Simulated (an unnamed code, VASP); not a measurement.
## Y2Al in VASP and in the unnamed code

File INCAR:

```
SYSTEM = Y2Al
  ALGO = Normal
  EDIFF = 1E-7
  EDIFFG = -0.04
  ENCUT = 500
  GGA = PE
  GGA_COMPAT = .FALSE.
  IBRION = 2
  ISIF = 3
  ISMEAR = 0
  LASPH = .TRUE.
  LCHARG = .FALSE.
  LREAL = .FALSE.
  LWAVE = .FALSE.
  NELM = 120
  NELMIN = 4
  NSW = 90
  PREC = Accurate
  SIGMA = 0.1
```

Contents of KPOINTS:

```
k-points
0
G
  6 6 6
  0 0 0
```

Contents of POSCAR:

```
Y2Al
1.0
    0.0000000000      2.9989406500      2.9989406500
    2.9989406500      0.0000000000      2.9989406500
    2.9989406500      2.9989406500      0.0000000000
Y Al
2 1
Direct
    0.2500000000      0.2500000000      0.2500000000
    0.7500000000      0.7500000000      0.7500000000
    0.0000000000      0.0000000000      0.0000000000
```

Input for the unnamed code:

```yaml
crystal:
  lattice:
    - [0.0, 2.99894065, 2.99894065]
    - [2.99894065, 0.0, 2.99894065]
    - [2.99894065, 2.99894065, 0.0]
  atoms:
    - { symbol: "Y", position: [0.25, 0.25, 0.25] }
    - { symbol: "Y", position: [0.75, 0.75, 0.75] }
    - { symbol: Al, position: [0.0, 0.0, 0.0] }
basis:
  ecutwfc: 420
kpoints:
  mp_grid: { grid: [6, 6, 6] }
hamiltonian:
  xc: pbe
scf:
  occupations: { method: gaussian, width: 0.1 }
  lower_state_search: "off"
output:
  forces: true
  stress: true
  eigenvalues: true
relax:
  adjacent_minimum: "off"
  f_tol: 0.04
  max_steps: 70
  cell: { stress_tol: 0.4 }
```

Alike in both runs: task relaxation of cell and atoms; functional PBE; k mesh 6 × 6 × 6; occupations gaussian, width 0.1 eV; no spin polarisation.

|  | VASP | unnamed code |
| --- | --- | --- |
| version | VASP 6.6.1 | unnamed code |
| potentials or method | VASP PAW PBE potentials, release 64 (Y_sv, Al) | scalar-relativistic, plane waves, PAW |
| plane-wave cutoff (eV) | 500 | 420 |
| valence electrons in the cell | 25 | 25 |

The unnamed code gave:

```
gap on the k mesh at the Fermi level, each at its own relaxed structure (eV)  : none
relaxed volume (Å³/atom)                                                      : 30.62
relaxed length of the cell vector where the two differ most in proportion (Å) : 5.065
```

Problem. Which values does VASP return?

Solution. gap on the k mesh at the Fermi level, each at its own relaxed structure (eV): none; relaxed volume (Å³/atom): 30.69; relaxed length of the cell vector where the two differ most in proportion (Å): 5.068.

A gap of «none» marks a metal or a gap that the smearing closes.

Noted on VASP's run: the volume moved by over 15 %.

Cost of the runs:

- unnamed code: 11 s of wall time on 1 thread of an Arm Neoverse V2, started by `dft run input.yaml --threads 1 --pin off --max-ram 2560MiB --backend cpu --events-out ev --progress --plain --runs-dir out`.

Each time is that of a single run on a host shared with other jobs, which can slow it. The unnamed code's time covers its whole relaxation, of 9 steps. The unnamed code was a development build. These times show the scale of the cost.
